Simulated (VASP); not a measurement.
Set up this calculation in VASP 6.6.1, as the native input.

| Property | Result |
| --- | --- |
| Task | single point |
| Functional | PBE |
| Potentials or basis | VASP PAW PBE potentials, release 64 (Gd, N) |
| Cutoff | 600 eV |
| k mesh | 3 × 3 × 3 |
| Occupations | fermi-dirac, width 0.15 eV |
| Spin | collinear spin, ferromagnetic start |
| Starting moments | [7.0, 0.0] μB |
| Dipole correction | no |
| Further INCAR settings | ALGO = Normal; EDIFF = 1e-06; NBANDS = 22 |

The structure of GdN lies in POSCAR:

```
GdN
1.0
    0.0000000000      2.4335565515      2.4335565515
    2.4335565515      0.0000000000      2.4335565515
    2.4335565515      2.4335565515      0.0000000000
Gd N
1 1
Direct
    0.0000000000      0.0000000000      0.0000000000
    0.4183673469      0.4183673469     -0.4183673469
```

One way to write it, as run:

INCAR

```
  PREC = Accurate
  ENCUT = 600
  EDIFF = 1E-6
  ISMEAR = -1
  SIGMA = 0.15
  LREAL = F
  LASPH = T
  NELM = 200
  ALGO = Normal
  ISIF = 2
  LWAVE = F
  LCHARG = F
  ISPIN = 2
  MAGMOM = 7 0
  LORBIT = 11
  LMAXMIX = 6
  GGA = PE
  NBANDS = 22
  GGA_COMPAT = F
```

KPOINTS

```
Automatic mesh
0
Gamma
  3 3 3
```

Potentials or basis: VASP PAW PBE potentials, release 64 (Gd, N).

Launch:

```sh
$ cat potpaw_PBE.64/Gd/POTCAR potpaw_PBE.64/N/POTCAR > POTCAR
$ mpirun -np 1 vasp_std > vasp.out
```

It gave:

```json
{
 "Pressure": "21.0 GPa",
 "Largest force": "3.071 eV/Å",
 "Band gap on the k mesh": "0.23 eV (least direct gap 0.43 eV)",
 "Net moment": "7.00 μB per cell",
 "Site moments": "Gd +6.79; N -0.08 μB",
 "Valence electrons inside the program's atomic spheres": "Gd 15.40; N 3.71"
}
```

Caveat: the k points lie up to 0.75 Å⁻¹ apart; spin-orbit coupling is left out, which moves the levels of the heavy elements; a cell with one magnetic atom can't hold antiferromagnetic order, which such compounds often take; semilocal functionals describe open f shells poorly, which spoils levels, moments and volumes; forces of over 1 eV/Å act on the atoms, so gaps and moduli don't describe the material at rest.

It took 57 s on 1 thread of Intel Xeon 8481C, with other jobs on the host, peak memory 0.18 GiB.
